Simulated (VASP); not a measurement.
# Cu in VASP: single point with PBEsol+D3(BJ)

Aim: the single point of Cu with PBEsol+D3(BJ).

Program: VASP 6.6.1. These are calculated values, not measurements. Logs are shortened: lines on timing, memory, paths and dates and some standing lists are left out, and cuts for length are marked.

### 1 The cell of the first run

The cell holds a slab with vacuum, 4 atoms: a = 2.459 Å, b = 2.459 Å, c = 22.980 Å, α = 90.00°, β = 90.00°, γ = 120.00°.

### 2 Single point, PBEsol+D3(BJ)

Input file INCAR:

```
  PREC = Accurate
  ENCUT = 520
  EDIFF = 1E-6
  ISMEAR = 1
  SIGMA = 0.1
  LREAL = False
  LASPH = True
  NELM = 120
  ALGO = Normal
  ISIF = 2
  LWAVE = False
  LCHARG = False
  LDIPOL = True
  IDIPOL = 3
  DIPOL = 0.5 0.5 0.437
  GGA = PS
  IVDW = 12
  NBANDS = 30
  GGA_COMPAT = False
  NELMDL = -8
```

Input file KPOINTS:

```
Automatic mesh
0
Gamma
  15 15 1
```

Input file POSCAR:

```
Cu
1.0
    2.4585559957      0.0000000000      0.0000000000
   -1.2292779978      2.1291719489      0.0000000000
    0.0000000000      0.0000000000     22.9796200050
Cu
4
Direct
    0.0000000000      0.0000000000      0.3046177438
    0.6666666667      0.3333333333      0.3931826931
    0.3333333333      0.6666666667      0.4820020538
    1.0000000000      1.0000000000      0.5700485760
```

Potentials or basis: VASP PAW PBE potentials, release 64 (Cu).

Run with:

```bash
$ cat potpaw_PBE.64/Cu/POTCAR > POTCAR
$ mpirun -np 1 vasp_std > vasp.out
```

OUTCAR:

```text
PREC = Accurate
   ENCUT = 520
   EDIFF = 1E-6
   ISMEAR = 1
   LREAL = False
   LASPH = True
   NELM = 120
   ISIF = 2
   GGA = PS
   IVDW = 12
   NELMDL = -8
 IVDW          = 12

 ion  position               nearest neighbor table
   1  0.000  0.000  0.305-   2 2.48   2 2.48   2 2.48
   2  0.667  0.333  0.393-   1 2.48   1 2.48   1 2.48   3 2.49   3 2.49   3 2.49
   3  0.333  0.667  0.482-   4 2.47   4 2.47   4 2.47   2 2.49   2 2.49   2 2.49
   4  0.000  0.000  0.570-   3 2.47   3 2.47   3 2.47

  LATTYP: Found a hexagonal cell.
 ALAT       =     2.4585559957
 C/A-ratio  =     9.3467954544

  Lattice vectors:

 A1 = (   2.4585559957,   0.0000000000,   0.0000000000)
 A2 = (  -1.2292779978,   2.1291719489,   0.0000000000)
 A3 = (   0.0000000000,   0.0000000000,  22.9796200050)

Analysis of symmetry for initial positions (statically):
=====================================================================
 Subroutine PRICEL returns:
 Original cell was already a primitive cell.

 Routine SETGRP: Setting up the symmetry group for a
 hexagonal supercell.

 Subroutine GETGRP returns: Found  6 space group operations
 (whereof  6 operations were pure point group operations)
 out of a pool of 24 trial point group operations.

The static configuration has the point symmetry C_3v.

Analysis of symmetry for dynamics (positions and initial velocities):
=====================================================================
 Subroutine PRICEL returns:
 Original cell was already a primitive cell.

 Routine SETGRP: Setting up the symmetry group for a
 hexagonal supercell.

 Subroutine GETGRP returns: Found  6 space group operations
 (whereof  6 operations were pure point group operations)
 out of a pool of 24 trial point group operations.

The dynamic configuration has the point symmetry C_3v.

 Subroutine INISYM returns: Found  6 space group operations
 (whereof  6 operations are pure point group operations),
 and found     1 'primitive' translations

----------------------------------------------------------------------------------------

                                     Primitive cell

  volume of cell :     120.2912

  direct lattice vectors                    reciprocal lattice vectors
     2.458555996  0.000000000  0.000000000     0.406742820  0.234833077  0.000000000
    -1.229277998  2.129171949  0.000000000     0.000000000  0.469666154  0.000000000
     0.000000000  0.000000000 22.979620005     0.000000000  0.000000000  0.043516821

  length of vectors
[... 95 lines left out ...]
   TEBEG  =    0.0;   TEEND  =   0.0 temperature during run
   PSTRESS=    0.0 pullay stress
   NELECT =      44.0000    total number of electrons
   NUPDOWN=      -1.0000    fix difference up-down
   EMIN   =  10.00;   EMAX   =-10.00  energy-range for DOS
   EFERMI =   0.00;   METHOD = LEGACY
   ISMEAR =     1;   SIGMA  =   0.10  broadening in eV -4-tet -1-fermi 0-gaus
   EFERMI_NEDOS =   21; number of points for ismear=-14 and -15
   IALGO  =     38    algorithm
   IMIX   =      4    mixing-type and parameters
     AMIX     =   0.40;   BMIX     =  1.00
     AMIX_MAG =   1.60;   BMIX_MAG =  1.00
  volume/ion in A,a.u.               =      30.07       202.94
  Fermi-wavevector in a.u.,A,eV,Ry     =   1.170796  2.212483 18.650361  1.370763
  Thomas-Fermi vector in A             =   2.307249
   LORBIT       =      0    0 simple, 1 ext, 2 COOP (PROOUT), +10 PAW based schemes
   GGA     = PS    functional components
   LHFCALC =     F    Hartree Fock is set to
   AEXX    =    0.0000 exact exchange contribution
   IVDW    =    12    specifies the selected vdW correction
   LEPSILON=     F    determine dielectric tensor
   LRPA    =     F    only Hartree local field effects (RPA)
 non-spin polarized calculation
 Methfessel and Paxton  Order N= 1 SIGMA  =   0.10
  energy-cutoff  :      520.00
  volume of cell :      120.29
 maximum number of plane-waves:      3290
   NGX =  9   NGY =  9   NGZ = 85

 dipolmoment           0.000000      0.000000      0.000180 electrons x Angstroem

 number of electron      44.0000006 magnetization

 dipolmoment           0.000000      0.000000     -0.000133 electrons x Angstroem

 Free energy of the ion-electron system (eV)
  ---------------------------------------------------
  ext. energy  EPLUGINS =         0.00000000
  ---------------------------------------------------
  free energy    TOTEN  =       -16.09050278 eV

  energy without entropy =      -16.08841665  energy(sigma->0) =      -16.08980740

 E-fermi :  -0.0688     XC(G=0):  -5.6109

 val. band max:       -0.0920686618   @ k =   0.2667   0.2000   0.0000
 cond. band min:      -0.0510912920   @ k =   0.1333   0.0667   0.0000
 fundamental gap:      0.0409773697
 Fermi energy:        -0.0688218041

 k-point     1 :       0.0000    0.0000    0.0000
  band No.  band energies     occupation
      1      -9.8038      2.00000
      2      -8.4099      2.00000
      3      -6.6583      2.00000
      4      -5.8485      2.00000
      5      -3.6126      2.00000
      6      -3.4828      2.00000
[... 781 lines left out ...]
     29       9.0745      0.00000
     30       9.9451      0.00000

 [... further k-points ...]

------------------------ aborting loop because EDIFF is reached ----------------------------------------

 vacuum level on the upper side and lower side of the slab       (xc-potential included)        -0.171        -0.170

 Edisp (eV)   -1.59033

 E8    (eV) :    -1.0664

  FORCE on cell =-STRESS in cart. coord.  units (eV):
  Direction    XX          YY          ZZ          XY          YZ          ZX
  --------------------------------------------------------------------------------------
  -------------------------------------------------------------------------------------
  Total       0.30869     0.30869     0.53676     0.00000     0.00000     0.00000
  in kB       4.11150     4.11150     7.14925     0.00000     0.00000     0.00000
  external pressure =        5.12 kB  Pullay stress =        0.00 kB

 VOLUME and BASIS-vectors are now :
 -----------------------------------------------------------------------------
  energy-cutoff  :      520.00
  volume of cell :      120.29
      direct lattice vectors                 reciprocal lattice vectors
     2.458555996  0.000000000  0.000000000     0.406742820  0.234833077  0.000000000
    -1.229277998  2.129171949  0.000000000     0.000000000  0.469666154  0.000000000
     0.000000000  0.000000000 22.979620005     0.000000000  0.000000000  0.043516821

 POSITION                                       TOTAL-FORCE (eV/Angst)
 -----------------------------------------------------------------------------------
      0.00000      0.00000      7.00000        -0.000000      0.000000     -0.069489
      1.22928      0.70972      9.03519        -0.000000      0.000000     -0.016918
     -0.00000      1.41945     11.07622         0.000000      0.000000     -0.047609
      0.00000      0.00000     13.09950         0.000000     -0.000000      0.134016
 -----------------------------------------------------------------------------------
    total drift:                                0.000000      0.000000     -0.000319

  FREE ENERGIE OF THE ION-ELECTRON SYSTEM (eV)
  ---------------------------------------------------
  free  energy   TOTEN  =       -17.6808366561 eV

  energy  without entropy=      -17.6787505222  energy(sigma->0) =      -17.68014128

 vacuum level on the upper side and lower side of the slab         4.813         4.814
```

stdout:

```text
POSCAR found type information on POSCAR Cu
 POSCAR found :  1 types and       4 ions
 scaLAPACK will be used
 -----------------------------------------------------------------------------
|                                                                             |
|                                                                             |
|     You enforced a specific xc type in the INCAR file but a different       |
|     I HOPE YOU KNOW WHAT YOU ARE DOING!                                     |
|                                                                             |
 -----------------------------------------------------------------------------

 LDA part: xc-table for (Slater+PW92), standard interpolation
 POSCAR, INCAR and KPOINTS ok, starting setup
 FFT: planning ... GRIDC
 FFT: planning ... GRID_SOFT
 FFT: planning ... GRID
 WAVECAR not read
 entering main loop
```

Wall time 3.3 min (1 thread of Intel Xeon (Emerald Rapids), shared host); peak memory 0.27 GiB.

What came out:

| Quantity | Value |
| --- | --- |
| Free energy | -17.6808 eV |
| Largest force | 0.134 eV/Å |
| Band gap on the k mesh | zero (bands 22 and 23 overlap by 5.72 eV) |
| Dispersion energy per atom | -0.398 eV |

Forces in eV/Å, atoms in the order of the input:
```
Cu   0.000  0.000 -0.069
Cu   0.000  0.000 -0.017
Cu   0.000  0.000 -0.048
Cu   0.000  0.000  0.134
```

Levels at points of the mesh, in eV from the Fermi level:
| k point | band 18 | band 19 | band 20 | band 21 | band 22 | band 23 | band 24 | band 25 | band 26 | band 27 |
| --- | --- | --- | --- | --- | --- | --- | --- | --- | --- | --- |
| (0.00, 0.00, 0.00) | -2.19 | -2.19 | -1.81 | -1.81 | -1.69 | -1.69 | -1.42 | -0.53 | 4.48 | 4.68 |

Caveat: the PAW data sets were made with another functional, which shifts forces and pressure a little.

The gap in the log of VASP goes by the Fermi energy; the results here count the filled bands.